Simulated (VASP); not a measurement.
Set up this calculation in VASP 6.6.1, as the native input.

```yaml
Task: single point
Functional: PBE
Potentials_or_basis: VASP PAW PBE potentials, release 64 (Sb)
Cutoff: 520 eV
k_mesh: 14 × 10 × 10
Occupations: gaussian, width 0.1 eV
Spin: no spin polarisation
Dipole_correction: no
Further_INCAR_settings: ALGO = Fast; EDIFF = 1e-07; NBANDS = 12
```

The structure of Sb lies in POSCAR:

```
Sb
1.0
    3.0482684069      0.0000000000      0.0000000000
    0.0000000000      4.3084953933      0.0000000000
   -0.0093062883      0.0000000000      4.4478683647
Sb
2
Direct
    0.0001822398      0.7500000000      0.7499297071
    0.9998177602      0.2500000000      0.2500702929
```

This cell differs from its parent crystal: biaxial strain in the a-b plane: -2.0 %.

One way to write it, as run:

INCAR

```
PREC = Accurate
ENCUT = 520
EDIFF = 1E-7
ISMEAR = 0
SIGMA = 0.1
LREAL = F
LASPH = T
NELM = 60
ALGO = Fast
ISIF = 2
LWAVE = F
LCHARG = F
GGA = PE
NBANDS = 12
```

KPOINTS

```
Automatic mesh
0
Gamma
  14 10 10
```

Potentials or basis: VASP PAW PBE potentials, release 64 (Sb).

Command:

```sh
$ cat potpaw_PBE.64/Sb/POTCAR > POTCAR
$ mpirun -np 1 vasp_std > vasp.out
```

Results of the run:

| Item | Value |
| --- | --- |
| Pressure | 1.7 GPa |
| Band gap on the k mesh | zero (bands 5 and 6 overlap by 8.67 eV) |

Caveat: the cell differs from its parent crystal (biaxial strain in the a-b plane: -2.0 %); spin-orbit coupling is left out, which moves the levels of the heavy elements.

Run time: 4 min on 1 thread of Oxide Virtual Turin-like Processor, on a shared host, peak memory 0.34 GiB.
